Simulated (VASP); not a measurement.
# W2SeS3 (an interface model) in VASP: single point with PBEsol+D3(BJ)

Aim: the single point of W2SeS3 (an interface model) with PBEsol+D3(BJ).

All numbers are computed with VASP 6.6.1; they aren't measurements. Logs are shortened: lines on timing, memory, paths and dates and some standing lists are left out, and cuts for length are marked.

## (1) The cell of the first run

The cell holds layers of an interface, 6 atoms: a = 3.124 Å, b = 3.124 Å, c = 24.540 Å, α = 90.00°, β = 90.00°, γ = 120.00°.

## (2) Single point, PBEsol+D3(BJ)

INCAR

```
  PREC = Accurate
  ENCUT = 400
  EDIFF = 1E-6
  ISMEAR = 0
  SIGMA = 0.04
  LREAL = F
  LASPH = T
  NELM = 120
  ALGO = Normal
  ISIF = 2
  LWAVE = F
  LCHARG = F
  LDIPOL = T
  IDIPOL = 3
  DIPOL = 0.5 0.5 0.499
  GGA = PS
  IVDW = 12
  NBANDS = 35
  GGA_COMPAT = F
  NELMDL = -8
```

KPOINTS

```
regular mesh
0
Gamma
  12 12 1
```

POSCAR

```
W2SeS3
1.0
    3.1238468293      0.0000000000      0.0000000000
   -1.5619234146      2.7053307117      0.0000000000
    0.0000000000      0.0000000000     24.5400000000
S W Se
3 2 1
Direct
    0.6666666667      0.3333333333      0.3135535485
    0.6666666667      0.3333333333      0.4414901636
    0.0000000000      0.0000000000      0.5544125776
    0.3333333333      0.6666666667      0.3776360290
    0.3333333333      0.6666666667      0.6178291850
    0.0000000000      0.0000000000      0.6885585289
```

Potentials or basis: VASP PAW PBE potentials, release 64 (S, W_sv, Se).

Command:

```sh
cat potpaw_PBE.64/S/POTCAR potpaw_PBE.64/W_sv/POTCAR potpaw_PBE.64/Se/POTCAR > POTCAR
mpirun -np 1 vasp_std > vasp.out
```

OUTCAR:

```text
PREC = Accurate
   ENCUT = 400
   EDIFF = 1E-6
   ISMEAR = 0
   LREAL = F
   LASPH = T
   NELM = 120
   ISIF = 2
   GGA = PS
   IVDW = 12
   NELMDL = -8
 IVDW          = 12

 ion  position               nearest neighbor table
   1  0.667  0.333  0.314-   4 2.39   4 2.39   4 2.39
   2  0.667  0.333  0.441-   4 2.39   4 2.39   4 2.39
   3  0.000  0.000  0.554-   5 2.38   5 2.38   5 2.38
   4  0.333  0.667  0.378-   2 2.39   2 2.39   2 2.39   1 2.39   1 2.39   1 2.39
   5  0.333  0.667  0.618-   3 2.38   3 2.38   3 2.38   6 2.50   6 2.50   6 2.50
   6  0.000  0.000  0.689-   5 2.50   5 2.50   5 2.50

  LATTYP: Found a hexagonal cell.
 ALAT       =     3.1238468293
 C/A-ratio  =     7.8556988678

  Lattice vectors:

 A1 = (   3.1238468293,   0.0000000000,   0.0000000000)
 A2 = (  -1.5619234146,   2.7053307117,   0.0000000000)
 A3 = (   0.0000000000,   0.0000000000,  24.5400000000)

Analysis of symmetry for initial positions (statically):
=====================================================================
 Subroutine PRICEL returns:
 Original cell was already a primitive cell.

 Routine SETGRP: Setting up the symmetry group for a
 hexagonal supercell.

 Subroutine GETGRP returns: Found  6 space group operations
 (whereof  6 operations were pure point group operations)
 out of a pool of 24 trial point group operations.

The static configuration has the point symmetry C_3v.

Analysis of symmetry for dynamics (positions and initial velocities):
=====================================================================
 Subroutine PRICEL returns:
 Original cell was already a primitive cell.

 Routine SETGRP: Setting up the symmetry group for a
 hexagonal supercell.

 Subroutine GETGRP returns: Found  6 space group operations
 (whereof  6 operations were pure point group operations)
 out of a pool of 24 trial point group operations.

The dynamic configuration has the point symmetry C_3v.

 Subroutine INISYM returns: Found  6 space group operations
 (whereof  6 operations are pure point group operations),
 and found     1 'primitive' translations

----------------------------------------------------------------------------------------

                                     Primitive cell

  volume of cell :     207.3885

  direct lattice vectors                    reciprocal lattice vectors
     3.123846829  0.000000000  0.000000000     0.320118128  0.184820288  0.000000000
    -1.561923415  2.705330712  0.000000000     0.000000000  0.369640575  0.000000000
     0.000000000  0.000000000 24.540000000     0.000000000  0.000000000  0.040749796

  length of vectors
     3.123846829  3.123846829 24.540000000     0.369640575  0.369640575  0.040749796

  position of ions in fractional coordinates (direct lattice)
     0.666666667  0.333333333  0.313553549
     0.666666667  0.333333333  0.441490164
     0.000000000  0.000000000  0.554412578
     0.333333333  0.666666667  0.377636029
     0.333333333  0.666666667  0.617829185
     0.000000000  0.000000000  0.688558529

  ion indices of the primitive-cell ions
   primitive index   ion index
                 1           1
                 2           2
                 3           3
                 4           4
                 5           5
                 6           6

----------------------------------------------------------------------------------------

 KPOINTS: regular mesh

Automatic generation of k-mesh.
 Grid dimensions read from file:
 generate k-points for:   12   12    1

 Generating k-lattice:

  Cartesian coordinates                     Fractional coordinates (reciprocal lattice)
     0.026676511  0.015401691  0.000000000     0.083333333  0.000000000  0.000000000
     0.000000000  0.030803381  0.000000000     0.000000000  0.083333333  0.000000000
     0.000000000  0.000000000  0.040749796     0.000000000  0.000000000  1.000000000

  Length of vectors
     0.030803381  0.030803381  0.040749796

  Shift w.r.t. Gamma in fractional coordinates (k-lattice)
     0.000000000  0.000000000  0.000000000

 Subroutine IBZKPT returns following result:
 ===========================================

 Found     19 irreducible k-points:

 Following reciprocal coordinates:
            Coordinates               Weight
  0.000000  0.000000  0.000000      1.000000
  0.083333  0.000000  0.000000      6.000000
  0.166667  0.000000  0.000000      6.000000
  0.250000  0.000000  0.000000      6.000000
  0.333333  0.000000  0.000000      6.000000
  0.416667  0.000000  0.000000      6.000000
[... 11 lines left out ...]
  0.333333  0.250000  0.000000     12.000000
  0.333333  0.333333  0.000000      2.000000
   k-points           NKPTS =     19   k-points in BZ     NKDIM =     19   number of bands    NBANDS=     35
   number of dos      NEDOS =    301   number of ions     NIONS =      6
   total plane-waves  NPLWV =  64000
   dimension x,y,z NGX =    20 NGY =   20 NGZ =  160
   dimension x,y,z NGXF=    40 NGYF=   40 NGZF=  320
   ions per type =               3   2   1
   NGX,Y,Z   is equivalent  to a cutoff of  10.64, 10.64, 10.84 a.u.
   NGXF,Y,Z  is equivalent  to a cutoff of  21.29, 21.29, 21.68 a.u.
 SYSTEM =  unknown system
   PREC   = accura    normal or accurate (medium, high low for compatibility)
   ISTART =      0    job   : 0-new  1-cont  2-samecut
   ICHARG =      2    charge: 1-file 2-atom 10-const
   ISPIN  =      1    spin polarized calculation?
   LNONCOLLINEAR =      F non collinear calculations
   LSORBIT =      F    spin-orbit coupling
   LASPH  =      T    aspherical Exc in radial PAW
   ENCUT  =  400.0 eV  29.40 Ry    5.42 a.u.   5.09  5.09 40.02*2*pi/ulx,y,z
   NELM   =    120;   NELMIN=  2; NELMDL= -8     # of ELM steps
   EDIFF  = 0.1E-05   stopping-criterion for ELM
   LREAL  =      F    real-space projection
   EDIFFG = 0.1E-04   stopping-criterion for IOM
   NSW    =      0    number of steps for IOM
   IBRION =     -1    ionic relax: 0-MD 1-quasi-New 2-CG
   NFREE  =      0    steps in history (QN), initial steepest desc. (CG)
   ISIF   =      2    stress and relaxation
   ISYM   =      2    0-nonsym 1-usesym 2-fastsym
   POTIM  = 0.5000    time-step for ionic-motion
   TEBEG  =    0.0;   TEEND  =   0.0 temperature during run
   PSTRESS=    0.0 pullay stress
   NELECT =      52.0000    total number of electrons
   NUPDOWN=      -1.0000    fix difference up-down
   EMIN   =  10.00;   EMAX   =-10.00  energy-range for DOS
   EFERMI =   0.00;   METHOD = LEGACY
   ISMEAR =     0;   SIGMA  =   0.04  broadening in eV -4-tet -1-fermi 0-gaus
   EFERMI_NEDOS =   21; number of points for ismear=-14 and -15
   IALGO  =     38    algorithm
   IMIX   =      4    mixing-type and parameters
     AMIX     =   0.40;   BMIX     =  1.00
     AMIX_MAG =   1.60;   BMIX_MAG =  1.00
  volume/ion in A,a.u.               =      34.56       233.25
  Fermi-wavevector in a.u.,A,eV,Ry     =   1.032320  1.950802 14.499523  1.065685
  Thomas-Fermi vector in A             =   2.166512
   LORBIT       =      0    0 simple, 1 ext, 2 COOP (PROOUT), +10 PAW based schemes
   GGA     = PS    functional components
   LHFCALC =     F    Hartree Fock is set to
   AEXX    =    0.0000 exact exchange contribution
   IVDW    =    12    specifies the selected vdW correction
   LEPSILON=     F    determine dielectric tensor
   LRPA    =     F    only Hartree local field effects (RPA)
 non-spin polarized calculation
 Gauss-broadening in eV      SIGMA  =   0.04
  energy-cutoff  :      400.00
  volume of cell :      207.39
 maximum number of plane-waves:      3795
   NGX = 11   NGY = 11   NGZ = 81

 dipolmoment           0.000000      0.000000      0.000031 electrons x Angstroem

 number of electron      52.0000000 magnetization

 dipolmoment           0.000000      0.000000     -0.032029 electrons x Angstroem

 Free energy of the ion-electron system (eV)
  ---------------------------------------------------
  ext. energy  EPLUGINS =         0.00000000
  ---------------------------------------------------
  free energy    TOTEN  =       -49.34190855 eV

  energy without entropy =      -49.34190855  energy(sigma->0) =      -49.34190855

 E-fermi :   1.7127     XC(G=0):  -6.1030

 val. band max:        1.4986118886   @ k =   0.0000   0.0000   0.0000
 cond. band min:       2.5618611544   @ k =   0.1667   0.1667   0.0000
 fundamental gap:      1.0632492658
 Fermi energy:         1.7127310345

 k-point     1 :       0.0000    0.0000    0.0000
  band No.  band energies     occupation
      1     -72.9335      2.00000
      2     -72.8500      2.00000
      3     -37.2351      2.00000
      4     -37.1977      2.00000
      5     -37.0113      2.00000
      6     -37.0113      2.00000
[... 27 lines left out ...]
     34       4.4741      0.00000
     35       5.4800      0.00000

 k-point     2 :       0.0833    0.0000    0.0000
  band No.  band energies     occupation
      1     -72.9320      2.00000
      2     -72.8485      2.00000
      3     -37.2300      2.00000
      4     -37.1924      2.00000
      5     -37.0396      2.00000
      6     -37.0179      2.00000
[... 27 lines left out ...]
     34       4.5181      0.00000
     35       5.6880      0.00000

 k-point     3 :       0.1667    0.0000    0.0000
  band No.  band energies     occupation
      1     -72.9279      2.00000
      2     -72.8444      2.00000
      3     -37.2159      2.00000
      4     -37.1782      2.00000
      5     -37.1161      2.00000
      6     -37.0356      2.00000
[... 27 lines left out ...]
     34       4.9490      0.00000
     35       6.1349      0.00000
[... 533 lines left out ...]
 k-point    18 :       0.3333    0.2500    0.0000
  band No.  band energies     occupation
      1     -72.9093      2.00000
      2     -72.8258      2.00000
      3     -37.3495      2.00000
      4     -37.2540      2.00000
      5     -37.2269      2.00000
      6     -37.1509      2.00000
[... 27 lines left out ...]
     34       6.4311      0.00000
     35       6.8512      0.00000

 k-point    19 :       0.3333    0.3333    0.0000
  band No.  band energies     occupation
      1     -72.9085      2.00000
      2     -72.8251      2.00000
      3     -37.3168      2.00000
      4     -37.2769      2.00000
      5     -37.2206      2.00000
      6     -37.1833      2.00000
[... 27 lines left out ...]
     34       6.7737      0.00000
     35       6.8031      0.00000

------------------------ aborting loop because EDIFF is reached ----------------------------------------

 vacuum level on the upper side and lower side of the slab       (xc-potential included)        -0.393         0.218

 Edisp (eV)   -2.07377

 E8    (eV) :    -1.3834

  FORCE on cell =-STRESS in cart. coord.  units (eV):
  Direction    XX          YY          ZZ          XY          YZ          ZX
  --------------------------------------------------------------------------------------
  -------------------------------------------------------------------------------------
  Total       1.96855     1.96855     0.16629     0.00000    -0.00000     0.00000
  in kB      15.20801    15.20801     1.28469     0.00000    -0.00000     0.00000
  external pressure =       10.57 kB  Pullay stress =        0.00 kB

 VOLUME and BASIS-vectors are now :
 -----------------------------------------------------------------------------
  energy-cutoff  :      400.00
  volume of cell :      207.39
      direct lattice vectors                 reciprocal lattice vectors
     3.123846829  0.000000000  0.000000000     0.320118128  0.184820288  0.000000000
    -1.561923415  2.705330712  0.000000000     0.000000000  0.369640575  0.000000000
     0.000000000  0.000000000 24.540000000     0.000000000  0.000000000  0.040749796

 POSITION                                       TOTAL-FORCE (eV/Angst)
 -----------------------------------------------------------------------------------
      1.56192      0.90178      7.69460        -0.000000      0.000000     -0.020924
      1.56192      0.90178     10.83417        -0.000000      0.000000      0.017176
      0.00000      0.00000     13.60528         0.000000      0.000000     -0.020627
     -0.00000      1.80355      9.26719         0.000000     -0.000000     -0.002073
     -0.00000      1.80355     15.16153        -0.000000      0.000000     -0.042155
      0.00000      0.00000     16.89723         0.000000     -0.000000      0.068604
 -----------------------------------------------------------------------------------
    total drift:                                0.000001     -0.000000     -0.000394

  FREE ENERGIE OF THE ION-ELECTRON SYSTEM (eV)
  ---------------------------------------------------
  free  energy   TOTEN  =       -51.4156820326 eV

  energy  without entropy=      -51.4156820326  energy(sigma->0) =      -51.41568203

 vacuum level on the upper side and lower side of the slab         5.930         6.598
```

Wall time 3 min (1 thread of Intel Xeon (Emerald Rapids), shared host); peak memory 0.29 GiB.

What came out:

```yaml
Free_energy: -51.4157 eV
Largest_force: 0.069 eV/Å
Band_gap_on_the_k_mesh: 1.06 eV (least direct gap 2.02 eV)
Dispersion_energy_per_atom: -0.346 eV
```

Forces in eV/Å, atoms in the order of the input:
```
S    0.000  0.000 -0.021
S    0.000  0.000  0.017
S    0.000  0.000 -0.021
W    0.000  0.000 -0.002
W    0.000  0.000 -0.042
Se   0.000  0.000  0.069
```

Levels at points of the mesh, in eV from the valence-band top:
```
           k point  band 22  band 23  band 24  band 25  band 26  band 27  band 28  band 29  band 30  band 31
(0.00, 0.00, 0.00)    -2.10    -1.56    -1.56    -1.18     0.00     2.41     2.41     2.59     2.59     2.74
(0.50, 0.00, 0.00)    -2.58    -1.74    -1.72    -1.36    -1.26     2.54     2.57     2.62     2.83     3.19
```

Caveat: the PAW data sets were made with another functional, which shifts forces and pressure a little; spin-orbit coupling is left out, which moves the levels of the heavy elements.
